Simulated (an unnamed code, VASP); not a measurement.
# Two plane-wave programs on ZrOF2

```
Zr O F
1.0
     3.04541    0.00000    0.00000
     0.00000    3.04541    0.00000
     0.00000    0.00000    4.28937
Zr O F
1 1 2
Direct
  0.50000 0.50000 0.50000
  0.00000 0.00000 0.00000
  0.50000 0.00000 0.73826
  0.00000 0.50000 0.26174
```

Change from the starting cell: species swapped into the AlGaN2 type (P-4m2, No. 115).

Alike in both runs: task relaxation of cell and atoms; functional PBE; k mesh 6 × 6 × 4; occupations gaussian, width 0.1 eV; no spin polarisation.

|  | VASP | unnamed code |
| --- | --- | --- |
| version | VASP 6.6.1 | unnamed code |
| potentials or method | VASP PAW PBE potentials, release 64 (Zr_sv, O_h, F_h) | scalar-relativistic, plane waves, PAW |
| plane-wave cutoff (eV) | 1350 | 420 |
| valence electrons in the cell | 32 | 32 |

VASP gave:

- gap on the k mesh at the Fermi level, each at its own relaxed structure (eV): none
- relaxed volume (Å³/atom): 15.04
- relaxed length of the cell vector where the two differ most in proportion (Å): 3.974

Q: Estimate the unnamed code's values.

A: gap on the k mesh at the Fermi level, each at its own relaxed structure (eV): none; relaxed volume (Å³/atom): 15.10; relaxed length of the cell vector where the two differ most in proportion (Å): 3.986.

A gap of «none» marks a metal or a gap that the smearing closes.

The k mesh is coarse, so the values compare programs but aren't converged. Noted on VASP's run: the volume moved by over 15 %.

How long it took:

- unnamed code: 25 s of wall time on 1 thread of an AMD EPYC 9R45 (Zen 5), started by `dft run input.yaml --threads 1 --pin off --max-ram 2560MiB --backend cpu --events-out ev --progress --plain --runs-dir out`.

Each time is that of a single run on a host shared with other jobs, which can slow it. The unnamed code's time covers its whole relaxation, of 17 steps. The unnamed code was a development build. These times show the scale of the cost.
